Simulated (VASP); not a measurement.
# H (I4/mmm) in VASP: elastic constants with LDA

Aim: the elastic constants of H with LDA.

All numbers are computed with VASP 6.6.1; they aren't measurements. Logs are shortened: lines on timing, memory, paths and dates and some standing lists are left out, and cuts for length are marked.

### Step 1. The cell of the first run

It takes space group I4/mmm (No. 139, tetragonal). Conventional cell: a = 2.820 Å, b = 2.820 Å, c = 3.861 Å, α = 90.00°, β = 90.00°, γ = 90.00°. Within 1.1 Å of H (site symmetry 4mm) lie 1 H at 0.77 Å.

### Step 2. Elastic constants, LDA

INCAR

```
PREC = Accurate
ENCUT = 600
EDIFF = 1E-8
ISMEAR = 0
SIGMA = 0.01
LREAL = F
LASPH = T
NELM = 60
ALGO = Normal
ISIF = 3
LWAVE = F
LCHARG = T
IBRION = 6
NFREE = 2
POTIM = 0.015
NSW = 1
```

KPOINTS

```
Automatic mesh
0
Gamma
  12 12 12
```

POSCAR

```
H
1.0
   -1.4101919662      1.4101919662      1.9306203762
    1.4101919662     -1.4101919662      1.9306203762
    1.4101919662      1.4101919662     -1.9306203762
H
2
Direct
    0.9001519543      0.9001519543      0.0000000000
    0.0998480457      0.0998480457      0.0000000000
```

Potentials or basis: VASP PAW LDA potentials, release 64 (H).

Command:

```bash
$ cat potpaw_LDA.64/H/POTCAR > POTCAR
$ mpirun -np 1 vasp_std > vasp.out
```

OUTCAR:

```text
PREC = Accurate
   ENCUT = 600
   EDIFF = 1E-8
   ISMEAR = 0
   LREAL = F
   LASPH = T
   NELM = 60
   ISIF = 3
   IBRION = 6
   NFREE = 2
   POTIM = 0.015
   NSW = 1

 ion  position               nearest neighbor table
   1  0.900  0.900  0.000-   2 0.77
   2  0.100  0.100  0.000-   1 0.77

  LATTYP: Found a body centered tetragonal cell.
 ALAT       =     2.8203839324
 C/A-ratio  =     1.3690479186

  Lattice vectors:

 A1 = (  -1.4101919662,   1.4101919662,   1.9306203762)
 A2 = (   1.4101919662,  -1.4101919662,   1.9306203762)
 A3 = (   1.4101919662,   1.4101919662,  -1.9306203762)

Analysis of symmetry for initial positions (statically):
=====================================================================
 Subroutine PRICEL returns:
 Original cell was already a primitive cell.

 Routine SETGRP: Setting up the symmetry group for a
 body centered tetragonal supercell.

 Subroutine GETGRP returns: Found 16 space group operations
 (whereof 16 operations were pure point group operations)
 out of a pool of 16 trial point group operations.

The static configuration has the point symmetry D_4h.

Analysis of symmetry for dynamics (positions and initial velocities):
=====================================================================
 Subroutine PRICEL returns:
 Original cell was already a primitive cell.

 Routine SETGRP: Setting up the symmetry group for a
 body centered tetragonal supercell.

 Subroutine GETGRP returns: Found 16 space group operations
 (whereof 16 operations were pure point group operations)
 out of a pool of 16 trial point group operations.

The dynamic configuration has the point symmetry D_4h.

 Subroutine INISYM returns: Found 16 space group operations
 (whereof 16 operations are pure point group operations),
 and found     1 'primitive' translations

----------------------------------------------------------------------------------------

                                     Primitive cell

  volume of cell :      15.3572

  direct lattice vectors                    reciprocal lattice vectors
    -1.410191966  1.410191966  1.930620376     0.000000000  0.354561657  0.258984110
     1.410191966 -1.410191966  1.930620376     0.354561657  0.000000000  0.258984110
     1.410191966  1.410191966 -1.930620376     0.354561657  0.354561657  0.000000000

  length of vectors
     2.775712125  2.775712125  2.775712125     0.439074866  0.439074866  0.501425904

  position of ions in fractional coordinates (direct lattice)
     0.900151954  0.900151954  0.000000000
     0.099848046  0.099848046  0.000000000

  ion indices of the primitive-cell ions
   primitive index   ion index
                 1           1
                 2           2

----------------------------------------------------------------------------------------

 KPOINTS: Automatic mesh

Automatic generation of k-mesh.
 Grid dimensions read from file:
 generate k-points for:   12   12   12

 Generating k-lattice:

  Cartesian coordinates                     Fractional coordinates (reciprocal lattice)
     0.000000000  0.029546805  0.021582009     0.083333333  0.000000000  0.000000000
     0.029546805  0.000000000  0.021582009     0.000000000  0.083333333  0.000000000
     0.029546805  0.029546805  0.000000000     0.000000000  0.000000000  0.083333333

  Length of vectors
     0.036589572  0.036589572  0.041785492
[... 102 lines left out ...]
  free energy    TOTEN  =        -6.81212781 eV

  energy without entropy =       -6.81212781  energy(sigma->0) =       -6.81212781

------------------------ aborting loop because EDIFF is reached ----------------------------------------

  FORCE on cell =-STRESS in cart. coord.  units (eV):
  Direction    XX          YY          ZZ          XY          YZ          ZX
  --------------------------------------------------------------------------------------
  -------------------------------------------------------------------------------------
  Total       -0.0098654     -0.0098654     -0.0034374      0.0000000      0.0000000      0.0000000
  in kB       -1.0292311     -1.0292311     -0.3586187      0.0000000      0.0000000      0.0000000
  external PRESSURE =      -0.8056937 kB  Pullay stress =       0.0000000 kB
[... 89 lines left out ...]
  FREE ENERGIE OF THE ION-ELECTRON SYSTEM (eV)
  ---------------------------------------------------
  free  energy   TOTEN  =        -6.8121294399 eV

  energy  without entropy=       -6.8121294399  energy(sigma->0) =       -6.81212944

[... ionic steps 4 to 14 ...]

--------------------------------------- Ionic step       15  -------------------------------------------

 number of electron       2.0000000 magnetization

------------------------ aborting loop because EDIFF is reached ----------------------------------------
[... 67 lines left out ...]
--------------------------------------- Ionic step       17  -------------------------------------------

 number of electron       2.0000000 magnetization

 Free energy of the ion-electron system (eV)
  ---------------------------------------------------
  ext. energy  EPLUGINS =         0.00000000
  ---------------------------------------------------
  free energy    TOTEN  =        -6.80891900 eV

  energy without entropy =       -6.80891900  energy(sigma->0) =       -6.80891900

 E-fermi :  -6.2043     XC(G=0):  -7.3052

 val. band max:       -6.3124451460   @ k =   0.5000   0.5000   0.5000
 cond. band min:       0.6689927031   @ k =   0.5000   0.0000   0.0000
 fundamental gap:      6.9814378490
 Fermi energy:        -6.2043219875

 k-point     1 :       0.0000    0.0000    0.0000
  band No.  band energies     occupation
      1     -11.2204      2.00000
      2      10.2563      0.00000
      3      12.4237      0.00000
      4      20.9771      0.00000
      5      20.9771      0.00000
[... 177 lines left out ...]
 k-point    24 :      -0.4167    0.1667    0.0000
  band No.  band energies     occupation
      1      -8.4215      2.00000
      2       3.0477      0.00000
      3       9.7153      0.00000
      4      13.1822      0.00000
      5      16.0473      0.00000

 [... further k-points ...]
[... 5 lines left out ...]
  --------------------------------------------------------------------------------------
  -------------------------------------------------------------------------------------
  Total       -0.0092412     -0.0092412     -0.3470498      0.0000000      0.0000000      0.0000000
  in kB       -0.9641079     -0.9641079    -36.2067036      0.0000000      0.0000000      0.0000000
  external PRESSURE =     -12.7116398 kB  Pullay stress =       0.0000000 kB
[... 17 lines left out ...]
  FREE ENERGIE OF THE ION-ELECTRON SYSTEM (eV)
  ---------------------------------------------------
  free  energy   TOTEN  =        -6.8089189959 eV

  energy  without entropy=       -6.8089189959  energy(sigma->0) =       -6.80891900

 INTERNAL STRAIN TENSORS FROM STRAINED CELLS
 ============================================

 INTERNAL STRAIN TENSOR FOR ION    1 for displacements in x,y,z  (eV/Angst):
          X           Y           Z          XY          YZ          ZX
  --------------------------------------------------------------------------------
  x     0.00000    -0.00000     0.00000     0.00000    -0.00000     0.06549
  y    -0.00000    -0.00000     0.00000    -0.00000     0.07192    -0.00000
  z    -0.05094    -0.05134    23.60963     0.00032    -0.00062    -0.00060

 INTERNAL STRAIN TENSORS FROM DISPLACED ATOMS
 ============================================

 INTERNAL STRAIN TENSOR FOR ION    1 for displacements in x,y,z  (eV/Angst):
          X           Y           Z          XY          YZ          ZX
  --------------------------------------------------------------------------------
  x     0.00000     0.00000     0.00000     0.00000     0.00000     0.06669
  y    -0.00000    -0.00000     0.00000     0.00000     0.06669     0.00000
  z    -0.04967    -0.04967    23.59092     0.00000     0.00000     0.00000

 INTERNAL STRAIN TENSOR FOR ION    2 for displacements in x,y,z  (eV/Angst):
          X           Y           Z          XY          YZ          ZX
  --------------------------------------------------------------------------------
  x     0.00000     0.00000     0.00000     0.00000     0.00000    -0.06669
  y     0.00000     0.00000     0.00000     0.00000    -0.06669     0.00000
  z     0.04967     0.04967   -23.59092     0.00000     0.00000     0.00000

 Eigenvectors and eigenvalues of the dynamical matrix
 ----------------------------------------------------

   1 f  =  122.628582 THz   770.498106 2PiTHz 4090.449207 cm-1   507.150837 meV
             X         Y         Z           dx          dy          dz
      0.000000  0.000000  3.475703     0.000000    0.000000    0.707107
      0.000000  0.000000  0.385537     0.000000    0.000000   -0.707107
[... 16 lines left out ...]
   5 f  =    0.000000 THz     0.000000 2PiTHz    0.000000 cm-1     0.000000 meV
             X         Y         Z           dx          dy          dz
      0.000000  0.000000  3.475703     0.707107    0.000000    0.000000
      0.000000  0.000000  0.385537     0.707107    0.000000    0.000000

   6 f/i=    0.000001 THz     0.000006 2PiTHz    0.000032 cm-1     0.000004 meV
             X         Y         Z           dx          dy          dz
      0.000000  0.000000  3.475703     0.000000   -0.146839    0.691692
      0.000000  0.000000  0.385537     0.000000   -0.146839    0.691692

--------------------------------------------------------------------------------------------------------

 ELASTIC MODULI CONTR FROM IONIC RELAXATION (kBar)
 Direction    XX          YY          ZZ          XY          YZ          ZX
 --------------------------------------------------------------------------------
 XX          -0.0084     -0.0084      3.9738      0.0000      0.0000      0.0000
 YY          -0.0084     -0.0084      3.9738      0.0000      0.0000      0.0000
 ZZ           3.9738      3.9738  -1887.2745      0.0000     -0.0000      0.0000
 XY           0.0000      0.0000      0.0000      0.0000      0.0000      0.0000
 YZ           0.0000      0.0000     -0.0000      0.0000     -5.8416      0.0000
 ZX           0.0000      0.0000      0.0000      0.0000      0.0000     -5.8417
 --------------------------------------------------------------------------------

 TOTAL ELASTIC MODULI (kBar)
 Direction    XX          YY          ZZ          XY          YZ          ZX
 --------------------------------------------------------------------------------
 XX         129.8680      7.0060     40.9281      0.0000      0.0000      0.0000
 YY           7.0060    129.8680     40.9281      0.0000      0.0000      0.0000
 ZZ          40.9281     40.9281    113.3417      0.0000     -0.0000      0.0000
 XY           0.0000      0.0000      0.0000     32.4482      0.0000      0.0000
 YZ           0.0000      0.0000     -0.0000      0.0000     61.8859      0.0000
 ZX           0.0000      0.0000      0.0000      0.0000      0.0000     61.8858
 --------------------------------------------------------------------------------
```

Run time: 4 min. Hardware: 1 thread of Intel Xeon 8259CL, shared host; peak memory 0.21 GiB.

What came out:

* Voigt bulk modulus: 6 GPa
* Highest phonon frequency at Γ: 4090 cm⁻¹

Phonon frequencies in cm⁻¹ (negative: imaginary):
```tsv
q point	frequencies
(0.000, 0.000, 0.000)	0 0 0 208 208 4090
```

Elastic tensor in Voigt notation (GPa, in the Cartesian axes of the cell as first typed):
```
13  1  4  0  0  0
 1 13  4  0  0  0
 4  4 11  0  0  0
 0  0  0  6  0  0
 0  0  0  0  6  0
 0  0  0  0  0  3
```

Clamped-ion elastic tensor (GPa):
```
 13   1   4   0   0   0
  1  13   4   0   0   0
  4   4 200   0   0   0
  0   0   0   7   0   0
  0   0   0   0   7   0
  0   0   0   0   0   3
```

Note on the elastic constants: the cell is under a tension of 0.08 GPa (a pressure of −0.08 GPa), the mean of the first three numbers on OUTCAR's first "in kB" line. With IBRION = 6, VASP's tables follow a convention in which the nine constants of the upper-left block (C11, C12, …, C33) lack the cell's pressure, while stability, moduli and sound speeds follow from the slopes of stress against strain, which include it. So 0.08 GPa was taken from those nine, and the others, such as C44, are unchanged. The table in the OUTCAR excerpt is as VASP printed it.
